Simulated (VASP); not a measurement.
# Co (P6_3/mmc) in VASP: a series of runs, part 2 of 2

VASP 6.6.1. The steps go on from the part before.

### 4 Single point, PBE, collinear spin, antiferromagnetic start

INCAR

```
SYSTEM = Co
  PREC = Accurate
  ENCUT = 520
  EDIFF = 1E-6
  ISMEAR = 0
  SIGMA = 0.05
  LREAL = .FALSE.
  LASPH = .TRUE.
  NELM = 150
  ALGO = Normal
  ISIF = 2
  LWAVE = .FALSE.
  LCHARG = .FALSE.
  ISPIN = 2
  MAGMOM = 1.5 -1.5
  LORBIT = 11
  LMAXMIX = 4
  GGA = PE
  NBANDS = 20
```

KPOINTS

```
regular mesh
0
G
  20 20 12
  0 0 0
```

POSCAR

```
Co
1.0
    2.4937131651      0.0000000000      0.0000000000
   -1.2468565826      2.1596189507      0.0000000000
    0.0000000000      0.0000000000      4.0300901820
Co
2
Direct
    0.3333333333      0.6666666667      0.2500000000
    0.6666666667      0.3333333333      0.7500000000
```

Potentials or basis: VASP PAW PBE potentials, release 64 (Co).

Started as:

```bash
$ cat potpaw_PBE.64/Co/POTCAR > POTCAR
$ mpirun -np 1 vasp_std > vasp.out
```

OUTCAR:

```text
SYSTEM = Co
   PREC = Accurate
   ENCUT = 520
   EDIFF = 1E-6
   ISMEAR = 0
   LREAL = .FALSE.
   LASPH = .TRUE.
   NELM = 150
   ISIF = 2
   ISPIN = 2
   LORBIT = 11
   GGA = PE

 ion  position               nearest neighbor table
   1  0.333  0.667  0.250-   2 2.48   2 2.48   2 2.48   2 2.48   2 2.48   2 2.48
   2  0.667  0.333  0.750-   1 2.48   1 2.48   1 2.48   1 2.48   1 2.48   1 2.48

  LATTYP: Found a hexagonal cell.
 ALAT       =     2.4937131651
 C/A-ratio  =     1.6161001347

  Lattice vectors:

 A1 = (   2.4937131651,   0.0000000000,   0.0000000000)
 A2 = (  -1.2468565826,   2.1596189507,   0.0000000000)
 A3 = (   0.0000000000,   0.0000000000,   4.0300901820)

[... 1325 lines left out ...]
  energy-cutoff  :      520.00
  volume of cell :       21.70
      direct lattice vectors                 reciprocal lattice vectors
     2.493713165  0.000000000  0.000000000     0.401008430  0.231522325  0.000000000
    -1.246856583  2.159618951  0.000000000     0.000000000  0.463044649  0.000000000
     0.000000000  0.000000000  4.030090182     0.000000000  0.000000000  0.248133405

 POSITION                                       TOTAL-FORCE (eV/Angst)
 -----------------------------------------------------------------------------------
     -0.00000      1.43975      1.00752        -0.000000      0.000000      0.000000
      1.24686      0.71987      3.02257         0.000000     -0.000000      0.000000
 -----------------------------------------------------------------------------------
    total drift:                               -0.000000      0.000000     -0.000000

  FREE ENERGIE OF THE ION-ELECTRON SYSTEM (eV)
  ---------------------------------------------------
  free  energy   TOTEN  =       -13.6125833048 eV

  energy  without entropy=      -13.6055204640  energy(sigma->0) =      -13.60905188

 total charge

# of ion       s       p       d       tot
------------------------------------------
    1        0.484   0.518   7.270   8.271
    2        0.484   0.518   7.270   8.271
--------------------------------------------------
tot          0.967   1.036  14.539  16.542

 magnetization (x)

# of ion       s       p       d       tot
------------------------------------------
    1        0.000   0.006   0.921   0.927
    2       -0.000  -0.006  -0.921  -0.927
--------------------------------------------------
tot          0.000   0.000   0.000   0.000
```

OSZICAR:

```text
N       E                     dE             d eps       ncg     rms          rms(c)
DAV:   1     0.843592552640E+02    0.84359E+02   -0.80815E+03 26108   0.123E+03
DAV:   2    -0.116199000544E+02   -0.95979E+02   -0.86499E+02 24904   0.216E+02
DAV:   3    -0.160435130073E+02   -0.44236E+01   -0.42387E+01 27956   0.562E+01
DAV:   4    -0.161108082107E+02   -0.67295E-01   -0.67232E-01 30108   0.610E+00
DAV:   5    -0.161127526155E+02   -0.19444E-02   -0.19442E-02 28692   0.987E-01    0.146E+01
DAV:   6    -0.141044286515E+02    0.20083E+01   -0.73256E+00 27952   0.583E+01    0.638E+00
DAV:   7    -0.136508628210E+02    0.45357E+00   -0.13414E+00 27968   0.215E+01    0.260E+00
DAV:   8    -0.136238206655E+02    0.27042E-01   -0.15196E-02 36944   0.146E+00    0.115E+00
DAV:   9    -0.136144699812E+02    0.93507E-02   -0.14905E-03 42500   0.638E-01    0.347E-01
DAV:  10    -0.136125382488E+02    0.19317E-02   -0.40202E-04 36516   0.259E-01    0.752E-02
DAV:  11    -0.136125562529E+02   -0.18004E-04   -0.54582E-05 36920   0.122E-01    0.558E-02
DAV:  12    -0.136125675023E+02   -0.11249E-04   -0.15681E-05 33532   0.744E-02    0.246E-02
DAV:  13    -0.136125772929E+02   -0.97906E-05   -0.31706E-05 31928   0.113E-01    0.157E-02
DAV:  14    -0.136125791632E+02   -0.18703E-05   -0.39818E-06 21432   0.231E-02    0.131E-02
DAV:  15    -0.136125817897E+02   -0.26265E-05   -0.84550E-06 27116   0.584E-02    0.777E-03
DAV:  16    -0.136125828568E+02   -0.10670E-05   -0.52510E-06 15080   0.483E-02    0.156E-03
DAV:  17    -0.136125833048E+02   -0.44804E-06   -0.12462E-06 14096   0.100E-02
   1 F= -.13612583E+02 E0= -.13609052E+02  d E =-.706284E-02  mag=    -0.0000
```

It took 4 min on 1 thread of Intel Xeon Platinum 8488C (Sapphire Rapids), shared host; peak memory 0.29 GiB.

Results:

```
Free energy                                           : -13.6126 eV
Pressure                                              : -7.2 GPa
Band gap on the k mesh                                : zero (filled and empty bands overlap)
Net moment                                            : 0.00 μB per cell
Site moments                                          : Co +0.93, -0.93 μB
Valence electrons inside the program's atomic spheres : Co 8.27
```

Levels at points of the mesh, in eV from the Fermi level:
Spin up:
```tsv
k point	band 7	band 8	band 9	band 10	band 11	band 12
(0.00, 0.00, 0.00)	-1.32	-1.11	-1.11	-0.11	0.22	0.22
(0.50, 0.00, 0.00)	-1.38	-0.23	0.37	0.84	1.81	3.79
(0.00, 0.00, 0.50)	-1.68	-1.68	-0.50	-0.50	0.11	0.11
(0.50, 0.00, 0.50)	-0.56	-0.17	-0.16	0.84	1.80	1.83
```
Spin down:
```tsv
k point	band 7	band 8	band 9	band 10	band 11	band 12
(0.00, 0.00, 0.00)	-1.32	-1.11	-1.11	-0.11	0.22	0.22
(0.50, 0.00, 0.00)	-1.38	-0.23	0.37	0.84	1.81	3.79
(0.00, 0.00, 0.50)	-1.68	-1.68	-0.50	-0.50	0.11	0.11
(0.50, 0.00, 0.50)	-0.56	-0.17	-0.16	0.84	1.80	1.83
```

Caveat: the cell stands under tension; the antiferromagnetic order is the one typed at the start, and another may lie lower.

### 5 The runs side by side

| spin | gap on the mesh (eV) | pressure (GPa) | moment (μB) |
| --- | --- | --- | --- |
| off | none | -11.7 | - |
| collinear, ferromagnetic start | none | -0.8 | 3.19 |
| collinear, antiferromagnetic start | none | -7.2 | 0.00 |

Alike in all rows: task single point; level PBE; potentials or basis VASP PAW PBE potentials, release 64 (Co); cell as given; k mesh 20 × 20 × 12; cutoff (eV) 520; smearing gaussian 0.05 eV.

Caveats: the cell stands under tension (at least some runs); the antiferromagnetic order is the one typed at the start, and another may lie lower (at least some runs).

Total energies depend on the potentials used, so only differences within one code and one set of settings carry meaning.
